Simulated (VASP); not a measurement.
# CsI (Pm-3m) in VASP: further runs

Aim: see how the results for CsI move with the level of theory and the settings. Levels: RPBE+D3(BJ), revPBE+D4. Tasks: single point.

Everything below comes from runs of VASP 6.6.1. Logs are shortened: lines on timing, memory, paths and dates and some standing lists are left out, and cuts for length are marked.

**1. The cell of the first run**

It takes space group Pm-3m (No. 221, cubic). Conventional cell: a = 4.473 Å, b = 4.473 Å, c = 4.473 Å, α = 90.00°, β = 90.00°, γ = 90.00°. Within 5.1 Å of Cs (site symmetry m-3m) lie 8 I at 3.87 Å and 6 Cs at 4.47 Å. Within 5.1 Å of I (site symmetry m-3m) lie 8 Cs at 3.87 Å and 6 I at 4.47 Å.

**2. Single point, RPBE+D3(BJ)**

The input, INCAR:

```
SYSTEM = CsI
PREC     = Accurate       ! precision mode
ENCUT    = 500            ! plane-wave cutoff, eV
EDIFF    = 1E-6           ! SCF threshold, eV
ISMEAR   = -1             ! smearing method
SIGMA    = 0.05           ! smearing width, eV
LREAL    = .False.        ! projectors in reciprocal space
LASPH    = .True.         ! aspherical terms in the spheres
NELM     = 120            ! most SCF steps
ALGO     = Normal         ! electronic algorithm
ISIF     = 2              ! what is computed and relaxed
LWAVE    = .False.        ! write WAVECAR
LCHARG   = .True.         ! write CHGCAR
GGA      = RP             ! functional
IVDW     = 12             ! dispersion correction
LELF     = .True.         ! ELF
LVHAR    = .True.       
NBANDS   = 15             ! bands
GGA_COMPAT= .False.
```

The input, KPOINTS:

```
regular mesh
0
Gamma
  6 6 6
  0 0 0
```

The input, POSCAR:

```
CsI
1.0
    4.4734758827      0.0000000000      0.0000000000
    0.0000000000      4.4734758827      0.0000000000
    0.0000000000      0.0000000000      4.4734758827
Cs I
1 1
Direct
    0.0000000000      0.0000000000      0.0000000000
    0.5000000000      0.5000000000      0.5000000000
```

Potentials or basis: VASP PAW PBE potentials, release 64 (Cs_sv, I).

On the command line:

```bash
> cat potpaw_PBE.64/Cs_sv/POTCAR potpaw_PBE.64/I/POTCAR > POTCAR
> mpirun -np 1 vasp_std > vasp.out
```

OUTCAR:

```text
SYSTEM = CsI
   PREC = Accurate
   ENCUT = 500
   EDIFF = 1E-6
   ISMEAR = -1
   LREAL = .False.
   LASPH = .True.
   NELM = 120
   ISIF = 2
   GGA = RP
   IVDW = 12
 IVDW          = 12

 ion  position               nearest neighbor table
   1  0.000  0.000  0.000-
   2  0.500  0.500  0.500-

  LATTYP: Found a simple cubic cell.
 ALAT       =     4.4734758827

  Lattice vectors:

 A1 = (   4.4734758827,   0.0000000000,   0.0000000000)
 A2 = (   0.0000000000,   4.4734758827,   0.0000000000)
 A3 = (   0.0000000000,   0.0000000000,   4.4734758827)

Analysis of symmetry for initial positions (statically):
=====================================================================
 Subroutine PRICEL returns:
 Original cell was already a primitive cell.

 Routine SETGRP: Setting up the symmetry group for a
 simple cubic supercell.

 Subroutine GETGRP returns: Found 48 space group operations
 (whereof 48 operations were pure point group operations)
 out of a pool of 48 trial point group operations.

The static configuration has the point symmetry O_h .

Analysis of symmetry for dynamics (positions and initial velocities):
=====================================================================
 Subroutine PRICEL returns:
 Original cell was already a primitive cell.

 Routine SETGRP: Setting up the symmetry group for a
 simple cubic supercell.

 Subroutine GETGRP returns: Found 48 space group operations
 (whereof 48 operations were pure point group operations)
 out of a pool of 48 trial point group operations.

The dynamic configuration has the point symmetry O_h .

 Subroutine INISYM returns: Found 48 space group operations
 (whereof 48 operations are pure point group operations),
 and found     1 'primitive' translations

----------------------------------------------------------------------------------------

                                     Primitive cell

  volume of cell :      89.5231

  direct lattice vectors                    reciprocal lattice vectors
     4.473475883  0.000000000  0.000000000     0.223539821  0.000000000  0.000000000
     0.000000000  4.473475883  0.000000000     0.000000000  0.223539821  0.000000000
     0.000000000  0.000000000  4.473475883     0.000000000  0.000000000  0.223539821

  length of vectors
     4.473475883  4.473475883  4.473475883     0.223539821  0.223539821  0.223539821

  position of ions in fractional coordinates (direct lattice)
     0.000000000  0.000000000  0.000000000
     0.500000000  0.500000000  0.500000000

  ion indices of the primitive-cell ions
   primitive index   ion index
                 1           1
                 2           2

----------------------------------------------------------------------------------------

 KPOINTS: regular mesh

Automatic generation of k-mesh.
 Grid dimensions read from file:
 generate k-points for:    6    6    6

 Generating k-lattice:

  Cartesian coordinates                     Fractional coordinates (reciprocal lattice)
     0.037256637  0.000000000  0.000000000     0.166666667  0.000000000  0.000000000
     0.000000000  0.037256637  0.000000000     0.000000000  0.166666667  0.000000000
     0.000000000  0.000000000  0.037256637     0.000000000  0.000000000  0.166666667

  Length of vectors
     0.037256637  0.037256637  0.037256637

  Shift w.r.t. Gamma in fractional coordinates (k-lattice)
     0.000000000  0.000000000  0.000000000

 Subroutine IBZKPT returns following result:
 ===========================================

 Found     20 irreducible k-points:

 Following reciprocal coordinates:
            Coordinates               Weight
  0.000000  0.000000  0.000000      1.000000
  0.166667  0.000000  0.000000      6.000000
  0.333333  0.000000  0.000000      6.000000
  0.500000  0.000000  0.000000      3.000000
  0.166667  0.166667  0.000000     12.000000
  0.333333  0.166667  0.000000     24.000000
[... 12 lines left out ...]
  0.500000  0.500000  0.333333      6.000000
  0.500000  0.500000  0.500000      1.000000
   k-points           NKPTS =     20   k-points in BZ     NKDIM =     20   number of bands    NBANDS=     15
   number of dos      NEDOS =    301   number of ions     NIONS =      2
   total plane-waves  NPLWV =  46656
   dimension x,y,z NGX =    36 NGY =   36 NGZ =   36
   dimension x,y,z NGXF=    72 NGYF=   72 NGZF=   72
   ions per type =               1   1
   NGX,Y,Z   is equivalent  to a cutoff of  13.38, 13.38, 13.38 a.u.
   NGXF,Y,Z  is equivalent  to a cutoff of  26.76, 26.76, 26.76 a.u.
 SYSTEM =  CsI
   PREC   = accura    normal or accurate (medium, high low for compatibility)
   ISTART =      0    job   : 0-new  1-cont  2-samecut
   ICHARG =      2    charge: 1-file 2-atom 10-const
   ISPIN  =      1    spin polarized calculation?
   LNONCOLLINEAR =      F non collinear calculations
   LSORBIT =      F    spin-orbit coupling
   LASPH  =      T    aspherical Exc in radial PAW
   ENCUT  =  500.0 eV  36.75 Ry    6.06 a.u.   8.16  8.16  8.16*2*pi/ulx,y,z
   NELM   =    120;   NELMIN=  2; NELMDL= -5     # of ELM steps
   EDIFF  = 0.1E-05   stopping-criterion for ELM
   LREAL  =      F    real-space projection
   EDIFFG = 0.1E-04   stopping-criterion for IOM
   NSW    =      0    number of steps for IOM
   IBRION =     -1    ionic relax: 0-MD 1-quasi-New 2-CG
   NFREE  =      0    steps in history (QN), initial steepest desc. (CG)
   ISIF   =      2    stress and relaxation
   ISYM   =      2    0-nonsym 1-usesym 2-fastsym
   POTIM  = 0.5000    time-step for ionic-motion
   TEBEG  =    0.0;   TEEND  =   0.0 temperature during run
   PSTRESS=    0.0 pullay stress
   NELECT =      16.0000    total number of electrons
   NUPDOWN=      -1.0000    fix difference up-down
   EMIN   =  10.00;   EMAX   =-10.00  energy-range for DOS
   EFERMI =   0.00;   METHOD = LEGACY
   ISMEAR =    -1;   SIGMA  =   0.05  broadening in eV -4-tet -1-fermi 0-gaus
   EFERMI_NEDOS =   21; number of points for ismear=-14 and -15
   IALGO  =     38    algorithm
   IMIX   =      4    mixing-type and parameters
     AMIX     =   0.40;   BMIX     =  1.00
     AMIX_MAG =   1.60;   BMIX_MAG =  1.00
  volume/ion in A,a.u.               =      44.76       302.07
  Fermi-wavevector in a.u.,A,eV,Ry     =   0.922153  1.742617 11.569938  0.850366
  Thomas-Fermi vector in A             =   2.047649
   LORBIT       =      0    0 simple, 1 ext, 2 COOP (PROOUT), +10 PAW based schemes
   GGA     = RP    functional components
   LHFCALC =     F    Hartree Fock is set to
   AEXX    =    0.0000 exact exchange contribution
   IVDW    =    12    specifies the selected vdW correction
   LEPSILON=     F    determine dielectric tensor
   LRPA    =     F    only Hartree local field effects (RPA)
 non-spin polarized calculation
  energy-cutoff  :      500.00
  volume of cell :       89.52
 maximum number of plane-waves:      2301
 NGX is ok and might be reduce to    36
   NGX = 17   NGY = 17   NGZ = 17

 number of electron      15.9999997 magnetization

 Free energy of the ion-electron system (eV)
  ---------------------------------------------------
  ext. energy  EPLUGINS =         0.00000000
  ---------------------------------------------------
  free energy    TOTEN  =        -4.87752249 eV

  energy without entropy =       -4.87752249  energy(sigma->0) =       -4.87752249

 E-fermi :   2.3490     XC(G=0):  -7.7823

 val. band max:        1.3124236225   @ k =   0.5000   0.5000   0.0000
 cond. band min:       5.5768019441   @ k =   0.0000   0.0000   0.0000
 fundamental gap:      4.2643783216
 Fermi energy:         2.3489865893

 k-point     1 :       0.0000    0.0000    0.0000
  band No.  band energies     occupation
      1     -19.0402      2.00000
      2      -9.4026      2.00000
      3      -5.7451      2.00000
      4      -5.7451      2.00000
      5      -5.7451      2.00000
      6       1.2380      2.00000
      7       1.2380      2.00000
      8       1.2380      2.00000
      9       5.5768      0.00000
     10       5.5768      0.00000
     11       5.6791      0.00000
     12       9.2529      0.00000
     13       9.2529      0.00000
     14       9.2529      0.00000
     15      11.7625      0.00000

 k-point     2 :       0.1667    0.0000    0.0000
  band No.  band energies     occupation
      1     -19.0323      2.00000
      2      -9.4093      2.00000
      3      -5.7834      2.00000
      4      -5.7259      2.00000
      5      -5.7259      2.00000
      6       0.7367      2.00000
      7       1.1903      2.00000
      8       1.1903      2.00000
      9       5.7523      0.00000
     10       6.1146      0.00000
     11       6.4004      0.00000
     12       9.1883      0.00000
     13       9.1883      0.00000
     14       9.3860      0.00000
     15      10.5418      0.00000

 k-point     3 :       0.3333    0.0000    0.0000
  band No.  band energies     occupation
      1     -19.0164      2.00000
      2      -9.4260      2.00000
      3      -5.8435      2.00000
      4      -5.6868      2.00000
      5      -5.6868      2.00000
      6      -0.0264      2.00000
      7       1.0921      2.00000
      8       1.0921      2.00000
      9       6.2398      0.00000
     10       7.3722      0.00000
     11       7.7765      0.00000
     12       9.0243      0.00000
     13       9.2651      0.00000
     14       9.2651      0.00000
     15       9.7203      0.00000
[... 271 lines left out ...]
 k-point    19 :       0.5000    0.5000    0.3333
  band No.  band energies     occupation
      1     -18.9606      2.00000
      2      -9.1145      2.00000
      3      -6.0632      2.00000
      4      -6.0632      2.00000
      5      -5.9305      2.00000
      6       0.0138      2.00000
      7       0.0138      2.00000
      8       0.1708      2.00000
      9       7.7222      0.00000
     10       8.2645      0.00000
     11       8.2645      0.00000
     12       8.7614      0.00000
     13      10.3722      0.00000
     14      10.3722      0.00000
     15      11.3708      0.00000

 k-point    20 :       0.5000    0.5000    0.5000
  band No.  band energies     occupation
      1     -18.9540      2.00000
      2      -9.0818      2.00000
      3      -6.0269      2.00000
      4      -6.0269      2.00000
      5      -6.0269      2.00000
      6      -0.1179      2.00000
      7      -0.1179      2.00000
      8      -0.1179      2.00000
      9       8.8713      0.00000
     10       8.8713      0.00000
     11       8.8713      0.00000
     12       9.5583      0.00000
     13       9.5583      0.00000
     14       9.5583      0.00000
     15      11.4166      0.00000

------------------------ aborting loop because EDIFF is reached ----------------------------------------

 Edisp (eV)   -2.81427

 E8    (eV) :    -2.0480

  FORCE on cell =-STRESS in cart. coord.  units (eV):
  Direction    XX          YY          ZZ          XY          YZ          ZX
  --------------------------------------------------------------------------------------
  -------------------------------------------------------------------------------------
  Total      -3.50508    -3.50508    -3.50508     0.00000     0.00000    -0.00000
  in kB     -62.72978   -62.72978   -62.72978     0.00000     0.00000    -0.00000
  external pressure =      -62.73 kB  Pullay stress =        0.00 kB

 VOLUME and BASIS-vectors are now :
 -----------------------------------------------------------------------------
  energy-cutoff  :      500.00
  volume of cell :       89.52
      direct lattice vectors                 reciprocal lattice vectors
     4.473475883  0.000000000  0.000000000     0.223539821  0.000000000  0.000000000
     0.000000000  4.473475883  0.000000000     0.000000000  0.223539821  0.000000000
     0.000000000  0.000000000  4.473475883     0.000000000  0.000000000  0.223539821

 POSITION                                       TOTAL-FORCE (eV/Angst)
 -----------------------------------------------------------------------------------
      0.00000      0.00000      0.00000         0.000000      0.000000      0.000000
      2.23674      2.23674      2.23674         0.000000      0.000000      0.000000
 -----------------------------------------------------------------------------------
    total drift:                               -0.000000      0.000000      0.000000

  FREE ENERGIE OF THE ION-ELECTRON SYSTEM (eV)
  ---------------------------------------------------
  free  energy   TOTEN  =        -7.6917927855 eV

  energy  without entropy=       -7.6917927854  energy(sigma->0) =       -7.69179279
```

Wall time 11 s (1 thread of Intel Xeon 6975P-C (Granite Rapids), shared host); peak memory 0.21 GiB.

Results:

| Item | Value |
| --- | --- |
| Free energy | -7.6918 eV |
| Pressure | -6.3 GPa |
| Band gap on the k mesh | 4.26 eV, indirect (least direct gap 4.34 eV) |
| Dispersion energy per atom | -1.407 eV |

Levels at points of the mesh, in eV from the valence-band top:
| k point | band 6 | band 7 | band 8 | band 9 | band 10 | band 11 |
| --- | --- | --- | --- | --- | --- | --- |
| (0.00, 0.00, 0.00) | -0.07 | -0.07 | -0.07 | 4.26 | 4.26 | 4.37 |
| (0.50, 0.00, 0.00) | -1.66 | -0.27 | -0.27 | 5.36 | 6.92 | 6.97 |
| (0.50, 0.50, 0.00) | -0.89 | -0.89 | 0.00 | 4.44 | 5.11 | 6.21 |
| (0.50, 0.50, 0.50) | -1.43 | -1.43 | -1.43 | 7.56 | 7.56 | 7.56 |

Caveat: the PAW data sets were made with another functional, which shifts forces and pressure a little; spin-orbit coupling is left out, which moves the levels of the heavy elements. A k mesh can miss the band edges.

(Continued in part 2 of 2.)
